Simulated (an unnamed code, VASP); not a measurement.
# Ba3HfO: VASP beside the unnamed code

```
CELL_PARAMETERS angstrom
6.14754 0.00000 0.00000
0.00000 6.14754 0.00000
0.00000 0.00000 4.07627
ATOMIC_POSITIONS crystal
Ba 0.00000 0.50000 0.00000
Ba 0.50000 0.00000 0.00000
Ba 0.50000 0.50000 0.00000
Hf 0.00000 0.00000 0.00000
O 0.00000 0.00000 0.50000
```

Alike in both runs: task relaxation of cell and atoms; functional PBE; k mesh 4 × 4 × 4; occupations gaussian, width 0.1 eV; no spin polarisation.

|  | VASP | unnamed code |
| --- | --- | --- |
| version | VASP 6.6.1 | unnamed code |
| potentials or method | VASP PAW PBE potentials, release 64 (Ba_sv, Hf_pv, O), cutoff 600 eV | scalar-relativistic, plane waves, PAW |
| valence electrons in the cell | 46 | 62 |

VASP gave:

| Item | Value |
| --- | --- |
| gap on the k mesh at the Fermi level, each at its own relaxed structure (eV) | none |
| relaxed volume (Å³/atom) | 45.05 |
| relaxed cell length with the largest relative difference (Å) | 3.967 |

Q: Estimate the unnamed code's values.

A: gap on the k mesh at the Fermi level, each at its own relaxed structure (eV): none; relaxed volume (Å³/atom): 45.30; relaxed cell length with the largest relative difference (Å): 3.976.

A gap of «none» marks a metal or a gap that the smearing closes. VASP's potentials hold 46 valence electrons a cell and the unnamed code's 62, so a difference there can come from the potentials and not from the codes.

The k mesh is coarse, so the values compare programs but aren't converged. Spin-orbit coupling is off throughout. Noted on VASP's run: the volume moved by over 15 %.

Time and hardware:

- unnamed code: 97 s of wall time on 1 thread of an Arm Neoverse V1, started by `dft run input.yaml --threads 1 --pin off --max-ram 2560MiB --backend cpu --events-out ev --progress --plain --runs-dir out`.

Each run was timed once on a shared host, so it is rough. The unnamed code's time covers its whole relaxation, of 9 steps. The unnamed code was a development build.
